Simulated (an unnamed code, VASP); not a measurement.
**Two plane-wave programs on Be3Te4**

```
Be Te
1.0
     5.55487    0.00000    0.00000
     0.00000    5.55487    0.00000
     0.00000    0.00000    5.55487
Be Te
3 4
Direct
  0.50000 0.00000 0.50000
  0.00000 0.50000 0.50000
  0.50000 0.50000 0.00000
  0.75405 0.24595 0.75405
  0.75405 0.75405 0.24595
  0.24595 0.75405 0.75405
  0.24595 0.24595 0.24595
```

Change from the starting cell: built by hand: pseudocubic Si3N4 (ordered-vacancy zincblende) (P-43m, No. 215).

Alike in both runs: task relaxation of cell and atoms; functional PBE; k mesh 6 × 6 × 6; occupations gaussian, width 0.1 eV; no spin polarisation.

|  | VASP | unnamed code |
| --- | --- | --- |
| version | VASP 6.6.1 | unnamed code |
| potentials or method | VASP PAW PBE potentials, release 64 (Be, Te) | scalar-relativistic, plane waves, PAW |
| plane-wave cutoff (eV) | 600 | 420 |
| valence electrons in the cell | 30 | 70 |

The unnamed code gave:

* gap on the k mesh at the Fermi level, each at its own relaxed structure (eV): none
* relaxed volume (Å³/atom): 24.71
* relaxed length of the cell vector where the two differ most in proportion (Å): 5.572

Q: What did VASP give for the same quantities?

A: gap on the k mesh at the Fermi level, each at its own relaxed structure (eV): none; relaxed volume (Å³/atom): 24.75; relaxed length of the cell vector where the two differ most in proportion (Å): 5.575.

A gap of «none» marks a metal or a gap that the smearing closes. VASP's potentials hold 30 valence electrons a cell and the unnamed code's 70, so a difference there can come from the potentials and not from the codes.

Neither program's run includes spin-orbit coupling.

Run times:

|  | VASP | unnamed code |
| --- | --- | --- |
| wall time | not given | 61 s |
| run on | 1 core | 1 thread |
| processor | Intel Xeon Platinum 8259CL (Skylake/Cascade Lake) | AMD EPYC 7R43 (Zen 3) |
| launch command | `mpirun -np 1 vasp_std > vasp.out` | `dft run input.yaml --threads 1 --pin off --max-ram 2560MiB --backend cpu --events-out ev --progress --plain --runs-dir out` |

Each time is that of a single run on a shared host, so it is rough. The unnamed code's time covers its whole relaxation, of 4 steps. The unnamed code was a development build.
